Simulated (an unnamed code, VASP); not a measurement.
Two plane-wave programs on I

```
CELL_PARAMETERS angstrom
3.63503 -2.39502 0.00000
3.63503 2.39502 0.00000
0.00000 0.00000 9.79344
ATOMIC_POSITIONS crystal
I 0.64930 0.35070 0.38440
I 0.14930 0.85070 0.11560
I 0.35070 0.64930 0.61560
I 0.85070 0.14930 0.88440
```

Alike in both runs: functional PBE; k mesh 5 × 5 × 3; occupations fermi-dirac, width 0.05 eV; non-collinear spin, spin-orbit coupling.

|  | VASP | unnamed code |
| --- | --- | --- |
| version | VASP 6.6.1 | unnamed code |
| potentials or method | VASP PAW PBE potentials, release 64 (I) | unnamed-code PAW |
| plane-wave cutoff (eV) | 520 | 420 |
| valence electrons in the cell | 28 | 68 |
| task | single point | band structure |

The unnamed code gave:

```
pressure (GPa)                                                : 2.1
traceless stress, the component that is largest in VASP (GPa) : 1.38
rms of the force components (eV/Å)                            : 0.578
```

What did VASP give for the same quantities?

Pressure (GPa): 2.0; traceless stress, the component that is largest in VASP (GPa): 1.33; rms of the force components (eV/Å): 0.568.

Atom by atom the forces differ by 0.010 eV/Å (rms over components). VASP's potentials hold 28 valence electrons a cell and the unnamed code's 68, so a difference there can come from the potentials and not from the codes.

Noted on the unnamed code's run: the k mesh misses the band edges, so the gap on the mesh is wider than the one along the path.

Cost of the runs:

|  | VASP | unnamed code |
| --- | --- | --- |
| wall time | not given | 209 s |
| run on | 1 core | 2 threads |
| processor | Intel Xeon 6975P-C (Granite Rapids) | Intel Xeon Platinum 8488C (Sapphire Rapids) |
| launch command | `mpirun -np 1 vasp_ncl > vasp.out` | `dft run input.yaml --threads 2 --pin off --max-ram 5632MiB --backend cpu --events-out ev --progress --plain --runs-dir out` |

Each run was timed once on a host shared with other jobs, which can slow it. A time includes anything else that the run computed. The unnamed code was a development build. These times show the scale of the cost.
